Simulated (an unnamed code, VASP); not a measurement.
# CsLaGe in VASP and in the unnamed code

Contents of INCAR:

```
  ALGO = Normal
  EDIFF = 1E-6
  EDIFFG = -0.04
  ENCUT = 600
  GGA = PE
  IBRION = 2
  ISIF = 3
  ISMEAR = 0
  LASPH = True
  LCHARG = False
  LREAL = False
  LWAVE = False
  NELM = 60
  NSW = 90
  PREC = Accurate
  SIGMA = 0.1
```

The input KPOINTS:

```
k-points
0
Gamma
  3 3 3
```

Contents of POSCAR:

```
CsLaGe
1.0
    3.4728497500      2.0050507400      5.6142712000
   -3.4728497500      2.0050507400      5.6142712000
    0.0000000000     -4.0101014800      5.6142712000
Cs La Ge
2 2 2
Direct
    0.5000000000      0.5000000000      0.5000000000
    0.0000000000      0.0000000000      0.0000000000
    0.3394014800      0.3394014800      0.3394014800
    0.6605985200      0.6605985200      0.6605985200
    0.7801235300      0.7801235300      0.7801235300
    0.2198764700      0.2198764700      0.2198764700
```

Input for the unnamed code:

```yaml
crystal:
  lattice:
    - [3.47284975, 2.00505074, 5.6142712]
    - [-3.47284975, 2.00505074, 5.6142712]
    - [0.0, -4.01010148, 5.6142712]
  atoms:
    - { symbol: Cs, position: [0.5, 0.5, 0.5] }
    - { symbol: Cs, position: [0.0, 0.0, 0.0] }
    - { symbol: La, position: [0.33940148, 0.33940148, 0.33940148] }
    - { symbol: La, position: [0.66059852, 0.66059852, 0.66059852] }
    - { symbol: Ge, position: [0.78012353, 0.78012353, 0.78012353] }
    - { symbol: Ge, position: [0.21987647, 0.21987647, 0.21987647] }
basis:
  ecutwfc: 420
kpoints:
  mp_grid: { grid: [3, 3, 3] }
hamiltonian:
  xc: pbe
scf:
  occupations: { method: gaussian, width: 0.1 }
  lower_state_search: "off"
output:
  forces: true
  stress: true
  eigenvalues: true
relax:
  adjacent_minimum: "off"
  f_tol: 0.04
  max_steps: 70
  cell: { stress_tol: 0.4 }
```

Alike in both runs: task relaxation of cell and atoms; functional PBE; k mesh 3 × 3 × 3; occupations gaussian, width 0.1 eV; no spin polarisation.

|  | VASP | unnamed code |
| --- | --- | --- |
| version | VASP 6.6.1 | unnamed code |
| potentials or method | VASP PAW PBE potentials, release 64 (Cs_sv, La, Ge_d) | scalar-relativistic, plane waves, PAW |
| plane-wave cutoff (eV) | 600 | 420 |
| valence electrons in the cell | 68 | 68 |

```csv
,VASP,unnamed code,unnamed code less VASP
"gap on the k mesh at the Fermi level, each at its own relaxed structure (eV)",0.40,0.45,+0.044
relaxed volume (Å³/atom),40.16,42.98,+2.818
relaxed length of the cell vector where the two differ most in proportion (Å),10.021,10.747,+0.7260
```

One of these differences is far larger than is usual between the two programs; its cause wasn't traced.

Spin-orbit coupling is off throughout.

Time and hardware:

- unnamed code: 192 s of wall time on 1 thread of an Arm Neoverse V2, started by `dft run input.yaml --threads 1 --pin off --max-ram 2560MiB --backend cpu --events-out ev --progress --plain --runs-dir out`.

Each time is that of a single run on a host shared with other jobs, which can slow it. The unnamed code's time covers its whole relaxation, of 32 steps. The unnamed code was a development build.
